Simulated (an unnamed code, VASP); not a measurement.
# SrCa5N4: VASP beside the unnamed code

The input INCAR:

```
SYSTEM = SrCa5N4
PREC = Accurate ; ENCUT = 520
EDIFF = 1E-6 ; ISMEAR = 0
SIGMA = 0.05 ; LREAL = Auto
LASPH = .True. ; NELM = 60
ALGO = Normal ; ISIF = 2
LWAVE = .False. ; LCHARG = .True.
GGA = PE ; LELF = .True.
LVHAR = .True. ; NBANDS = 96
LUSENCCL = .False.
```

Contents of KPOINTS:

```
Automatic mesh
0
Gamma
  6 4 6
  0 0 0
```

File POSCAR:

```
SrCa5N4
1.0
    7.7469582771      0.0000000000     -0.1539722200
    0.0000000000      8.8727727496      0.0000000000
   -0.1190781000      0.0000000000      5.9317564734
Sr Ca N
2 10 8
Direct
    0.0014950179      0.5000000000      0.2719827416
    0.4978742848      0.0000000000      0.7290547589
    0.2504765985      0.3115045222      0.7468198504
    0.2504765985      0.6884954778      0.7468198504
    0.7494546782      0.3105706443      0.7487292229
    0.7494546782      0.6894293557      0.7487292229
    0.2503849583      0.1844433140      0.2533904864
    0.2503849583      0.8155566860      0.2533904864
    0.7505718050      0.1871638166      0.2507098597
    0.7505718050      0.8128361834      0.2507098597
    0.4978371659      0.5000000000      0.2553551439
    0.0046949082      0.0000000000      0.7468208616
    0.7433426734      0.5000000000      0.0210204532
    0.2571410663      0.5000000000      0.0190269568
    0.7531498078      0.0000000000      0.9752899100
    0.2509279503      0.0000000000      0.9695080000
    0.4957020409      0.2585729171      0.4930611748
    0.4957020409      0.7414270829      0.4930611748
    0.0001784818      0.2462763141      0.5132599929
    0.0001784818      0.7537236859      0.5132599929
```

Input for the unnamed code:

```yaml
crystal:
  lattice:
    - [7.7469582771, 0.0, -0.15397222]
    - [0.0, 8.8727727496, 0.0]
    - [-0.1190781, 0.0, 5.9317564734]
  atoms:
    - { symbol: Sr, position: [0.0014950179, 0.5, 0.2719827416] }
    - { symbol: Sr, position: [0.4978742848, 0.0, 0.7290547589] }
    - { symbol: Ca, position: [0.2504765985, 0.3115045222, 0.7468198504] }
    - { symbol: Ca, position: [0.2504765985, 0.6884954778, 0.7468198504] }
    - { symbol: Ca, position: [0.7494546782, 0.3105706443, 0.7487292229] }
    - { symbol: Ca, position: [0.7494546782, 0.6894293557, 0.7487292229] }
    - { symbol: Ca, position: [0.2503849583, 0.184443314, 0.2533904864] }
    - { symbol: Ca, position: [0.2503849583, 0.815556686, 0.2533904864] }
    - { symbol: Ca, position: [0.750571805, 0.1871638166, 0.2507098597] }
    - { symbol: Ca, position: [0.750571805, 0.8128361834, 0.2507098597] }
    - { symbol: Ca, position: [0.4978371659, 0.5, 0.2553551439] }
    - { symbol: Ca, position: [0.0046949082, 0.0, 0.7468208616] }
    - { symbol: "N", position: [0.7433426734, 0.5, 0.0210204532] }
    - { symbol: "N", position: [0.2571410663, 0.5, 0.0190269568] }
    - { symbol: "N", position: [0.7531498078, 0.0, 0.97528991] }
    - { symbol: "N", position: [0.2509279503, 0.0, 0.969508] }
    - { symbol: "N", position: [0.4957020409, 0.2585729171, 0.4930611748] }
    - { symbol: "N", position: [0.4957020409, 0.7414270829, 0.4930611748] }
    - { symbol: "N", position: [0.0001784818, 0.2462763141, 0.5132599929] }
    - { symbol: "N", position: [0.0001784818, 0.7537236859, 0.5132599929] }
basis:
  ecutwfc: 420
kpoints:
  mp_grid: { grid: [6, 4, 6] }
hamiltonian:
  xc: pbe
scf:
  occupations: { method: gaussian, width: 0.05 }
output:
  forces: true
  stress: true
  eigenvalues: true
```

Alike in both runs: task single point; functional PBE; k mesh 6 × 4 × 6; occupations gaussian, width 0.05 eV; no spin polarisation.

|  | VASP | unnamed code |
| --- | --- | --- |
| version | VASP 6.6.1 | unnamed code |
| potentials or method | VASP PAW PBE potentials, release 64 (Sr_sv, Ca_sv, N), cutoff 520 eV | scalar-relativistic, plane waves, PAW |
| valence electrons in the cell | 160 | 160 |

The unnamed code gave:

* gap on the k mesh at the Fermi level (eV): 0.37
* least direct gap on the mesh (eV): 0.37
* pressure (GPa): -0.8
* traceless stress, the component that is largest in VASP (GPa): 1.29
* rms of the force components (eV/Å): 0.169

Q: Which values does VASP return?

A: gap on the k mesh at the Fermi level (eV): 0.37; least direct gap on the mesh (eV): 0.37; pressure (GPa): -0.5; traceless stress, the component that is largest in VASP (GPa): 1.32; rms of the force components (eV/Å): 0.174.

Atom by atom the forces differ by 0.010 eV/Å (rms over components). With one functional, cell and mesh, what is left measures potentials, basis and numerics.

Cost of the runs:

|  | VASP | unnamed code |
| --- | --- | --- |
| wall time | not given | 34 s |
| run on | 1 MPI rank | 4 threads |
| processor | AMD EPYC 7R13 (Zen 3) | Intel Xeon 6975P-C (Granite Rapids) |
| GPUs | 1 NVIDIA H100 GPU | none |
| launch command | `mpirun -np 1 vasp_std > vasp.out` | `dft run input.yaml --threads 4 --pin off --max-ram 7168MiB --backend cpu --events-out ev --progress --plain --runs-dir out` |

Each run was timed once on a shared host, so it is rough. A run may also have computed things that aren't shown. The unnamed code was a development build. These times show the scale of the cost.
